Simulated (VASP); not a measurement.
Write the native input for VASP 6.6.1 that does the following.

* Task: single point
* Functional: PBEsol-based global hybrid with 25 % exact exchange
* Potentials or basis: VASP PAW PBE potentials, release 64 (Co, O)
* Cutoff: 520 eV
* k mesh: 5 × 5 × 5
* Occupations: fermi-dirac, width 0.05 eV
* Spin: collinear spin, ferromagnetic start
* Starting moments: [2.0, 0.0] μB
* Dipole correction: no
* Grid for exact exchange (PRECFOCK): Normal
* Share of exact exchange: 0.25
* Further INCAR settings: ALGO = Normal; EDIFF = 1e-06; NBANDS = 18

CoO:

```
Co O
1.0
     2.57053    0.00000    0.00000
     0.00000    2.57053    0.00000
     0.00000    0.00000    2.57053
Co O
1 1
Direct
  0.00000 0.00000 0.00000
  0.50000 0.50000 0.50000
```

These files were run (other wordings do the same):

POSCAR

```
CoO
1.0
    2.5705263100      0.0000000000      0.0000000000
    0.0000000000      2.5705263100      0.0000000000
    0.0000000000      0.0000000000      2.5705263100
Co O
1 1
Direct
    0.0000000000      0.0000000000      0.0000000000
    0.5000000000      0.5000000000      0.5000000000
```

INCAR.step1

```
SYSTEM = CoO
PREC = Accurate
ENCUT = 520
EDIFF = 1E-5
ISMEAR = -1
SIGMA = 0.05
LREAL = .False.
LASPH = .True.
NELM = 150
ALGO = Normal
ISIF = 2
LWAVE = .True.
LCHARG = .False.
ISPIN = 2
MAGMOM = 2 0
LORBIT = 11
LMAXMIX = 4
NBANDS = 18
GGA = PE
```

INCAR.step2

```
SYSTEM = CoO
PREC = Accurate
ENCUT = 520
EDIFF = 1E-6
ISMEAR = -1
SIGMA = 0.05
LREAL = .False.
LASPH = .True.
NELM = 150
ALGO = Normal
ISIF = 2
LWAVE = .False.
LCHARG = .False.
ISPIN = 2
MAGMOM = 2 0
LORBIT = 11
LMAXMIX = 4
GGA = PS
LHFCALC = .True.
AEXX = 0.25
PRECFOCK = Normal
NBANDS = 18
ISTART = 1
```

KPOINTS

```
Automatic mesh
0
Gamma
  5 5 5
  0 0 0
```

Potentials or basis: VASP PAW PBE potentials, release 64 (Co, O).

Launch:

```console
$ cat potpaw_PBE.64/Co/POTCAR potpaw_PBE.64/O/POTCAR > POTCAR
$ cp INCAR.step1 INCAR
$ mpirun -np 1 vasp_std > vasp.out
$ cp INCAR.step2 INCAR
$ mpirun -np 1 vasp_std > vasp.out
```

It gave:

* Pressure: 4.9 GPa
* Band gap on the k mesh: 4.11 eV (least direct gap 4.47 eV)
* Net moment: 3.00 μB per cell
* Site moments: Co +2.67; O +0.29 μB
* Valence electrons inside the program's atomic spheres: Co 7.80; O 5.03

Caveat: the k points lie up to 0.49 Å⁻¹ apart; the PAW data sets were made with another functional, which shifts forces and pressure a little; an odd mesh through Γ misses points on the zone boundary, where band edges can lie; a cell with one magnetic atom can't hold antiferromagnetic order, which such compounds often take.

Wall time 13 min on 1 thread of Intel(R) Xeon(R) Platinum 8488C (Sapphire Rapids), with other jobs on the host, peak memory 0.14 GiB.
